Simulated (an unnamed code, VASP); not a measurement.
# One calculation of SiGe, two programs

File POSCAR:

```
SiGe
1.0
    3.7501798144      0.0000000000      0.0000000000
   -1.8750899072      3.3830739459      0.0000000000
    0.0000000000      0.0000000000      6.4478110335
Ge Si
2 2
Direct
    0.3357273271      0.6714546542      0.0018175697
    0.6642726729      0.3285453458      0.5018175697
    0.3349912405      0.6699824809      0.3731824303
    0.6650087595      0.3300175191      0.8731824303
```

Contents of INCAR.step1:

```
SYSTEM = SiGe
PREC     = Accurate       ! precision mode
ENCUT    = 520            ! plane-wave cutoff, eV
ISMEAR   = -1             ! smearing method
SIGMA    = 0.02           ! smearing width, eV
LREAL    = .FALSE.        ! projectors in reciprocal space
LASPH    = .TRUE.         ! aspherical terms in the spheres
NELM     = 100            ! most SCF steps
NBANDS   = 26             ! bands
GGA      = PE             ! functional
ALGO     = Normal         ! electronic algorithm
EDIFF    = 1E-4           ! SCF threshold, eV
LWAVE    = .TRUE.         ! write WAVECAR
LCHARG   = .FALSE.        ! write CHGCAR
```

INCAR.step2

```
SYSTEM = SiGe
PREC     = Accurate       ! precision mode
ENCUT    = 520            ! plane-wave cutoff, eV
EDIFF    = 1E-7           ! SCF threshold, eV
ISMEAR   = -1             ! smearing method
SIGMA    = 0.02           ! smearing width, eV
LREAL    = .FALSE.        ! projectors in reciprocal space
LASPH    = .TRUE.         ! aspherical terms in the spheres
NELM     = 100            ! most SCF steps
ALGO     = Normal         ! electronic algorithm
ISIF     = 2              ! what is computed and relaxed
LWAVE    = .FALSE.        ! write WAVECAR
LCHARG   = .FALSE.        ! write CHGCAR
METAGGA  = R2SCAN         ! meta-GGA
LMIXTAU  = .TRUE.       
NBANDS   = 26             ! bands
ISTART   = 1
```

KPOINTS

```
regular mesh
0
G
  12 12 4
  0 0 0
```

Input for the unnamed code:

```yaml
crystal:
  lattice:
    - [3.7501798144, 0.0, 0.0]
    - [-1.8750899072, 3.3830739459, 0.0]
    - [0.0, 0.0, 6.4478110335]
  atoms:
    - { symbol: Ge, position: [0.3357273271, 0.6714546542, 0.0018175697] }
    - { symbol: Ge, position: [0.6642726729, 0.3285453458, 0.5018175697] }
    - { symbol: Si, position: [0.3349912405, 0.6699824809, 0.3731824303] }
    - { symbol: Si, position: [0.6650087595, 0.3300175191, 0.8731824303] }
kpoints:
  mp_grid: { grid: [12, 12, 4] }
  band_path:
    path:
      - [0.0, 0.0, 0.0]
      - [0.5, 0.0, 0.0]
      - [0.3333333333, 0.3333333333, 0.0]
      - [0.0, 0.0, 0.5]
      - [0.5, 0.0, 0.5]
      - [0.3333333333, 0.3333333333, 0.5]
    npoints: 1
hamiltonian:
  xc: r2scan
scf:
  occupations: { method: fermi_dirac, width: 0.02 }
  n_extra_bands: 5
output:
  forces: true
  stress: true
  eigenvalues: true
```

Change from the starting cell: uniaxial_x strain -4.0%.

Alike in both runs: task single point; functional r2SCAN; k mesh 12 × 12 × 4; occupations fermi-dirac, width 0.02 eV; no spin polarisation.

|  | VASP | unnamed code |
| --- | --- | --- |
| version | VASP 6.6.1 | unnamed code |
| potentials or method | VASP PAW PBE potentials, release 64 (Ge_d, Si) | plane waves, PAW |
| plane-wave cutoff (eV) | 520 | 500 |
| valence electrons in the cell | 36 | 36 |

VASP gave:

* pressure (GPa): 3.7
* traceless stress, the component that is largest in VASP (GPa): 4.18

What did the unnamed code give for the same quantities?

Pressure (GPa): 3.7; traceless stress, the component that is largest in VASP (GPa): 4.17.

VASP's potentials were made for PBE, not for r2SCAN.
